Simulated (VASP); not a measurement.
Runs of VASP 6.6.1 on LaP. Symmetry: F-43m, No. 216, cubic system. The conventional cell has a = 6.633 Å, b = 6.633 Å, c = 6.633 Å, α = 90.00°, β = 90.00°, γ = 90.00°. La (site symmetry -43m) has 4 P at 2.87 Å within 3.8 Å. P (site symmetry -43m) has 4 La at 2.87 Å within 3.8 Å. 

```tsv
level	potentials or basis	k mesh	cutoff (eV)	grid for exact exchange (PRECFOCK)	share of exact exchange	screening parameter	gap on the mesh (eV)	pressure (GPa)
HSE06	VASP PAW PBE potentials, release 64 (La, P)	4 × 4 × 4	400	Normal	0.25	0.2079 1/Å	(b)	-0.4
PBE	VASP PAW PBE potentials, release 64 (La, P)	8 × 8 × 8	500	-	-	-	1.52	-0.2
r2SCAN	VASP PAW PBE potentials, release 64 (La, P)	4 × 4 × 4	550	-	-	-	(a)	-0.2
LDA	VASP PAW LDA potentials, release 64 (La, P)	2 × 2 × 2	500	-	-	-	1.41	-1.5
```

Alike in all rows: task single point; no spin polarisation; cell as given; smearing gaussian 0.01 eV.

**Question.** Fill in the values left out.

**Answer.** (a) 1.74; (b) 2.11.

Caveats: some runs use coarse meshes; the structure was generated, so it needn't be the stable form of LaP; spin-orbit coupling is left out, which moves the levels of the heavy elements; the PAW data sets were made with another functional, which shifts forces and pressure a little (at least some runs).

A k mesh can miss the band edges, and the runs leave out spin-orbit coupling on La.

Wall-clock times with 2 atoms in the input: LDA single point, 3.3 s; PBE single point, 33 s; r2SCAN single point, 69 s; HSE06 single point, 5.4 min. They ran on one MPI rank of Intel Xeon (Emerald Rapids) or Intel Xeon 8481C. Launch command: `mpirun -np 1 vasp_std > vasp.out`. Each time covers all that its run computed. The hosts were shared with other jobs.
